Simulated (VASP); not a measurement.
Input of a VASP 6.6.1 run:

Contents of INCAR:

```
SYSTEM = Sr
PREC = Accurate
ENCUT = 500
EDIFF = 1E-6
ISMEAR = -1
SIGMA = 0.1
LREAL = .False.
LASPH = .True.
NELM = 120
ALGO = Normal
ISIF = 2
LWAVE = .False.
LCHARG = .False.
GGA = RE
NBANDS = 11
GGA_COMPAT = .False.
```

The input KPOINTS:

```
Automatic mesh
0
Gamma
  13 13 13
  0 0 0
```

File POSCAR:

```
Sr
1.0
    4.0484325473      0.0000000000      0.0000000000
    0.0000000000      4.0484325473      0.0000000000
    0.0000000000      0.0000000000      4.0484325473
Sr
1
Direct
    0.0000000000      0.0000000000      0.0000000000
```

Potentials or basis: VASP PAW PBE potentials, release 64 (Sr_sv).

Launch:

```bash
$ cat potpaw_PBE.64/Sr_sv/POTCAR > POTCAR
$ mpirun -np 1 vasp_std > vasp.out
```

Problem. What does it give for the pressure?

Solution. -0.5 GPa.

Problem. What does it give for the band gap on the k mesh?

Solution. Zero (bands 5 and 6 overlap by 0.81 eV).

Caveat: the PAW data sets were made with another functional, which shifts forces and pressure a little.

Cost: the revPBE single point behind this took 30 s of wall time on one MPI rank of Intel Xeon (Emerald Rapids). The host was shared with other jobs, which can slow a run.
